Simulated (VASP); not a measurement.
# AsAu in VASP: notebook

Runs on AsAu. Level: PBEsol. Tasks: single point.

Program: VASP 6.6.1. These are calculated values, not measurements. Logs are shortened: lines on timing, memory, paths and dates and some standing lists are left out, and cuts for length are marked.

## Step 1: The cell of the first run

It takes space group F-43m (No. 216, cubic). Conventional cell: a = 5.737 Å, b = 5.737 Å, c = 5.737 Å, α = 90.00°, β = 90.00°, γ = 90.00°. Au (site symmetry -43m) has 4 As at 2.48 Å within 3.3 Å. Within 3.3 Å of As (site symmetry -43m) lie 4 Au at 2.48 Å.

## Step 2: Single point, PBEsol

Contents of INCAR:

```
PREC = Accurate
ENCUT = 520
EDIFF = 1E-7
ISMEAR = 0
SIGMA = 0.05
LREAL = False
LASPH = True
NELM = 80
ALGO = Normal
ISIF = 2
LWAVE = False
LCHARG = False
GGA = PS
NBANDS = 15
```

Contents of KPOINTS:

```
regular mesh
0
Gamma
  10 10 10
```

Contents of POSCAR:

```
AsAu
1.0
    0.0000000000      2.8684416576      2.8684416576
    2.8684416576      0.0000000000      2.8684416576
    2.8684416576      2.8684416576      0.0000000000
Au As
1 1
Direct
    0.0000000000      0.0000000000      0.0000000000
    0.2500000000      0.2500000000      0.2500000000
```

Potentials or basis: VASP PAW PBE potentials, release 64 (Au, As).

Run with:

```bash
> cat potpaw_PBE.64/Au/POTCAR potpaw_PBE.64/As/POTCAR > POTCAR
> mpirun -np 1 vasp_std > vasp.out
```

OUTCAR:

```text
PREC = Accurate
   ENCUT = 520
   EDIFF = 1E-7
   ISMEAR = 0
   LREAL = False
   LASPH = True
   NELM = 80
   ISIF = 2
   GGA = PS

 ion  position               nearest neighbor table
   1  0.000  0.000  0.000-   2 2.48   2 2.48   2 2.48   2 2.48
   2  0.250  0.250  0.250-   1 2.48   1 2.48   1 2.48   1 2.48

  LATTYP: Found a face centered cubic cell.
 ALAT       =     5.7368833152

  Lattice vectors:

 A1 = (   0.0000000000,   2.8684416576,   2.8684416576)
 A2 = (   2.8684416576,   0.0000000000,   2.8684416576)
 A3 = (   2.8684416576,   2.8684416576,   0.0000000000)

Analysis of symmetry for initial positions (statically):
=====================================================================
 Subroutine PRICEL returns:
 Original cell was already a primitive cell.

 Routine SETGRP: Setting up the symmetry group for a
 face centered cubic supercell.

 Subroutine GETGRP returns: Found 24 space group operations
 (whereof 24 operations were pure point group operations)
 out of a pool of 48 trial point group operations.

The static configuration has the point symmetry T_d .

Analysis of symmetry for dynamics (positions and initial velocities):
=====================================================================
 Subroutine PRICEL returns:
 Original cell was already a primitive cell.

 Routine SETGRP: Setting up the symmetry group for a
 face centered cubic supercell.

 Subroutine GETGRP returns: Found 24 space group operations
 (whereof 24 operations were pure point group operations)
 out of a pool of 48 trial point group operations.

The dynamic configuration has the point symmetry T_d .

 Subroutine INISYM returns: Found 24 space group operations
 (whereof 24 operations are pure point group operations),
 and found     1 'primitive' translations

----------------------------------------------------------------------------------------

                                     Primitive cell

  volume of cell :      47.2028

  direct lattice vectors                    reciprocal lattice vectors
     0.000000000  2.868441658  2.868441658    -0.174310674  0.174310674  0.174310674
     2.868441658  0.000000000  2.868441658     0.174310674 -0.174310674  0.174310674
     2.868441658  2.868441658  0.000000000     0.174310674  0.174310674 -0.174310674

  length of vectors
     4.056589095  4.056589095  4.056589095     0.301914944  0.301914944  0.301914944

  position of ions in fractional coordinates (direct lattice)
     0.000000000  0.000000000  0.000000000
     0.250000000  0.250000000  0.250000000

  ion indices of the primitive-cell ions
   primitive index   ion index
                 1           1
                 2           2

----------------------------------------------------------------------------------------

 KPOINTS: regular mesh

Automatic generation of k-mesh.
 Grid dimensions read from file:
 generate k-points for:   10   10   10

 Generating k-lattice:

  Cartesian coordinates                     Fractional coordinates (reciprocal lattice)
    -0.017431067  0.017431067  0.017431067     0.100000000  0.000000000  0.000000000
     0.017431067 -0.017431067  0.017431067     0.000000000  0.100000000  0.000000000
     0.017431067  0.017431067 -0.017431067     0.000000000  0.000000000  0.100000000

  Length of vectors
     0.030191494  0.030191494  0.030191494

  Shift w.r.t. Gamma in fractional coordinates (k-lattice)
     0.000000000  0.000000000  0.000000000

 Subroutine IBZKPT returns following result:
 ===========================================

 Found     47 irreducible k-points:

 Following reciprocal coordinates:
            Coordinates               Weight
  0.000000  0.000000  0.000000      1.000000
  0.100000  0.000000  0.000000      8.000000
  0.200000  0.000000  0.000000      8.000000
  0.300000  0.000000  0.000000      8.000000
  0.400000  0.000000  0.000000      8.000000
  0.500000  0.000000  0.000000      4.000000
[... 16 lines left out ...]
  0.300000  0.300000  0.000000      6.000000
  0.400000  0.300000  0.000000     24.000000
 [... further k-points ...]
   k-points           NKPTS =     47   k-points in BZ     NKDIM =     47   number of bands    NBANDS=     15
   number of dos      NEDOS =    301   number of ions     NIONS =      2
   total plane-waves  NPLWV =  27000
   dimension x,y,z NGX =    30 NGY =   30 NGZ =   30
   dimension x,y,z NGXF=    60 NGYF=   60 NGZF=   60
   ions per type =               1   1
   NGX,Y,Z   is equivalent  to a cutoff of  12.29, 12.29, 12.29 a.u.
   NGXF,Y,Z  is equivalent  to a cutoff of  24.59, 24.59, 24.59 a.u.
 SYSTEM =  unknown system
   PREC   = accura    normal or accurate (medium, high low for compatibility)
   ISTART =      0    job   : 0-new  1-cont  2-samecut
   ICHARG =      2    charge: 1-file 2-atom 10-const
   ISPIN  =      1    spin polarized calculation?
   LNONCOLLINEAR =      F non collinear calculations
   LSORBIT =      F    spin-orbit coupling
   LASPH  =      T    aspherical Exc in radial PAW
   ENCUT  =  520.0 eV  38.22 Ry    6.18 a.u.   7.54  7.54  7.54*2*pi/ulx,y,z
   NELM   =     80;   NELMIN=  2; NELMDL= -5     # of ELM steps
   EDIFF  = 0.1E-06   stopping-criterion for ELM
   LREAL  =      F    real-space projection
   EDIFFG = 0.1E-05   stopping-criterion for IOM
   NSW    =      0    number of steps for IOM
   IBRION =     -1    ionic relax: 0-MD 1-quasi-New 2-CG
   NFREE  =      0    steps in history (QN), initial steepest desc. (CG)
   ISIF   =      2    stress and relaxation
   ISYM   =      2    0-nonsym 1-usesym 2-fastsym
   POTIM  = 0.5000    time-step for ionic-motion
   TEBEG  =    0.0;   TEEND  =   0.0 temperature during run
   PSTRESS=    0.0 pullay stress
   NELECT =      16.0000    total number of electrons
   NUPDOWN=      -1.0000    fix difference up-down
   EMIN   =  10.00;   EMAX   =-10.00  energy-range for DOS
   EFERMI =   0.00;   METHOD = LEGACY
   ISMEAR =     0;   SIGMA  =   0.05  broadening in eV -4-tet -1-fermi 0-gaus
   EFERMI_NEDOS =   21; number of points for ismear=-14 and -15
   IALGO  =     38    algorithm
   IMIX   =      4    mixing-type and parameters
     AMIX     =   0.40;   BMIX     =  1.00
     AMIX_MAG =   1.60;   BMIX_MAG =  1.00
  volume/ion in A,a.u.               =      23.60       159.27
  Fermi-wavevector in a.u.,A,eV,Ry     =   1.141455  2.157037 17.727297  1.302920
  Thomas-Fermi vector in A             =   2.278155
   LORBIT       =      0    0 simple, 1 ext, 2 COOP (PROOUT), +10 PAW based schemes
   GGA     = PS    functional components
   LHFCALC =     F    Hartree Fock is set to
   AEXX    =    0.0000 exact exchange contribution
   IVDW    =     0    specifies the selected vdW correction
   LEPSILON=     F    determine dielectric tensor
   LRPA    =     F    only Hartree local field effects (RPA)
 non-spin polarized calculation
 Gauss-broadening in eV      SIGMA  =   0.05
  energy-cutoff  :      520.00
  volume of cell :       47.20
 maximum number of plane-waves:      1295
   NGX = 15   NGY = 15   NGZ = 15

 number of electron      15.9999998 magnetization

 Free energy of the ion-electron system (eV)
  ---------------------------------------------------
  ext. energy  EPLUGINS =         0.00000000
  ---------------------------------------------------
  free energy    TOTEN  =        -8.46539036 eV

  energy without entropy =       -8.46306004  energy(sigma->0) =       -8.46422520

 E-fermi :   4.5499     XC(G=0): -10.1307

 val. band max:        4.4803866579   @ k =  -0.4000   0.3000   0.0000
 cond. band min:       4.5551475178   @ k =   0.4000   0.2000   0.0000
 fundamental gap:      0.0747608599
 Fermi energy:         4.5499423539

 k-point     1 :       0.0000    0.0000    0.0000
  band No.  band energies     occupation
      1      -7.8352      2.00000
      2      -1.2923      2.00000
      3      -1.2923      2.00000
      4      -1.2923      2.00000
      5       0.1264      2.00000
      6       0.1264      2.00000
      7       6.3597      0.00000
      8       7.4309      0.00000
      9       7.4309      0.00000
     10       7.4309      0.00000
     11      11.0437      0.00000
     12      11.0437      0.00000
     13      11.0437      0.00000
     14      14.4510      0.00000
     15      17.2647      0.00000

 k-point     2 :       0.1000    0.0000    0.0000
  band No.  band energies     occupation
      1      -7.7509      2.00000
      2      -1.3210      2.00000
      3      -1.2574      2.00000
      4      -1.2574      2.00000
      5       0.1189      2.00000
      6       0.1189      2.00000
      7       5.6890      0.00000
      8       7.2198      0.00000
      9       7.2198      0.00000
     10       7.6197      0.00000
     11      10.9192      0.00000
     12      11.2775      0.00000
     13      11.2775      0.00000
     14      15.2375      0.00000
     15      16.4759      0.00000

 k-point     3 :       0.2000    0.0000    0.0000
  band No.  band energies     occupation
      1      -7.5197      2.00000
      2      -1.3598      2.00000
      3      -1.1709      2.00000
      4      -1.1709      2.00000
      5       0.1128      2.00000
      6       0.1128      2.00000
      7       4.2638      2.00000
      8       6.7328      0.00000
      9       6.7328      0.00000
     10       7.7838      0.00000
     11      11.2340      0.00000
     12      11.7542      0.00000
     13      11.7542      0.00000
     14      15.2657      0.00000
     15      15.9997      0.00000
[... 343 lines left out ...]
 k-point    23 :       0.3000    0.3000    0.0000
  band No.  band energies     occupation
      1      -6.9917      2.00000
      2      -1.6656      2.00000
      3      -0.7610      2.00000
      4      -0.7610      2.00000
      5      -0.0718      2.00000
      6       0.2874      2.00000
      7       3.2384      2.00000
      8       4.6016      0.14365
      9       4.6016      0.14365
     10       8.7680      0.00000
     11       9.6166      0.00000
     12      13.9464      0.00000
     13      14.3324      0.00000
     14      14.3324      0.00000
     15      17.3097      0.00000

 k-point    24 :       0.4000    0.3000    0.0000
  band No.  band energies     occupation
      1      -6.7720      2.00000
      2      -1.6455      2.00000
      3      -0.6417      2.00000
      4      -0.6325      2.00000
      5       0.0375      2.00000
      6       0.3141      2.00000
      7       2.3277      2.00000
      8       4.0061      2.00000
      9       4.2142      2.00000
     10       9.0077      0.00000
     11       9.7607      0.00000
     12      13.6242      0.00000
     13      14.7515      0.00000
     14      15.8295      0.00000
     15      17.5733      0.00000

 [... further k-points ...]

------------------------ aborting loop because EDIFF is reached ----------------------------------------

  FORCE on cell =-STRESS in cart. coord.  units (eV):
  Direction    XX          YY          ZZ          XY          YZ          ZX
  --------------------------------------------------------------------------------------
  -------------------------------------------------------------------------------------
  Total       -0.0008389     -0.0008389     -0.0008389      0.0000000      0.0000000     -0.0000000
  in kB       -0.0284754     -0.0284754     -0.0284754      0.0000000      0.0000000     -0.0000000
  external PRESSURE =      -0.0284754 kB  Pullay stress =       0.0000000 kB

 VOLUME and BASIS-vectors are now :
 -----------------------------------------------------------------------------
  energy-cutoff  :      520.00
  volume of cell :       47.20
      direct lattice vectors                 reciprocal lattice vectors
     0.000000000  2.868441658  2.868441658    -0.174310674  0.174310674  0.174310674
     2.868441658  0.000000000  2.868441658     0.174310674 -0.174310674  0.174310674
     2.868441658  2.868441658  0.000000000     0.174310674  0.174310674 -0.174310674

 POSITION                                       TOTAL-FORCE (eV/Angst)
 -----------------------------------------------------------------------------------
      0.00000      0.00000      0.00000         0.000000      0.000000      0.000000
      1.43422      1.43422      1.43422        -0.000000     -0.000000     -0.000000
 -----------------------------------------------------------------------------------
    total drift:                                0.000000      0.000000      0.000000

  FREE ENERGIE OF THE ION-ELECTRON SYSTEM (eV)
  ---------------------------------------------------
  free  energy   TOTEN  =        -8.4653903587 eV

  energy  without entropy=       -8.4630600447  energy(sigma->0) =       -8.46422520
```

Wall time 43 s (1 thread of Intel Xeon Platinum 8488C (Sapphire Rapids), shared host); peak memory 0.18 GiB.

What came out:

- Free energy: -8.4654 eV
- Pressure: 0.0 GPa
- Band gap on the k mesh: zero (band 8 reaches 7.43 eV, above the bottom of band 9 at 3.41 eV)

Caveat: the PAW data sets were made with another functional, which shifts forces and pressure a little; spin-orbit coupling is left out, which moves the levels of the heavy elements.

## Step 3: Single point, PBEsol (volume scaled by 1.020)

Contents of INCAR:

```
PREC     = Accurate       # precision mode
ENCUT    = 520            # plane-wave cutoff, eV
EDIFF    = 1E-6           # SCF threshold, eV
ISMEAR   = 0              # smearing method
SIGMA    = 0.05           # smearing width, eV
LREAL    = False          # projectors in reciprocal space
LASPH    = True           # aspherical terms in the spheres
NELM     = 60             # most SCF steps
ALGO     = Normal         # electronic algorithm
ISIF     = 2              # what is computed and relaxed
LWAVE    = False          # write WAVECAR
LCHARG   = False          # write CHGCAR
GGA      = PS             # functional
NBANDS   = 15             # bands
```

Contents of KPOINTS:

```
Automatic mesh
0
Gamma
  10 10 10
```

Contents of POSCAR:

```
AsAu
1.0
    0.0000000000      2.8874385136      2.8874385136
    2.8874385136      0.0000000000      2.8874385136
    2.8874385136      2.8874385136      0.0000000000
Au As
1 1
Direct
    0.0000000000      0.0000000000      0.0000000000
    0.2500000000      0.2500000000      0.2500000000
```

Potentials or basis: VASP PAW PBE potentials, release 64 (Au, As).

Run with:

```bash
> cat potpaw_PBE.64/Au/POTCAR potpaw_PBE.64/As/POTCAR > POTCAR
> mpirun -np 1 vasp_std > vasp.out
```

Run time: 44 s. Hardware: 1 thread of Intel Xeon Platinum 8488C (Sapphire Rapids), shared host; peak memory 0.19 GiB.

It converged, with:

* Free energy: -8.4608 eV
* Pressure: -1.6 GPa
* Band gap on the k mesh: zero (band 8 reaches 7.13 eV, above the bottom of band 9 at 3.24 eV)

Levels at points of the mesh, in eV from the Fermi level:
| k point | band 6 | band 7 | band 8 | band 9 | band 10 | band 11 |
| --- | --- | --- | --- | --- | --- | --- |
| (0.00, 0.00, 0.00) | -4.34 | 1.72 | 2.80 | 2.80 | 2.80 | 6.47 |
| (0.50, 0.00, 0.00) | -4.23 | -3.85 | 1.06 | 1.06 | 3.11 | 7.58 |
| (0.50, 0.50, 0.00) | -3.92 | -3.53 | -1.09 | -1.09 | 4.23 | 4.61 |

Caveat: the PAW data sets were made with another functional, which shifts forces and pressure a little; spin-orbit coupling is left out, which moves the levels of the heavy elements.

(Part 1 of 3 ends here.)
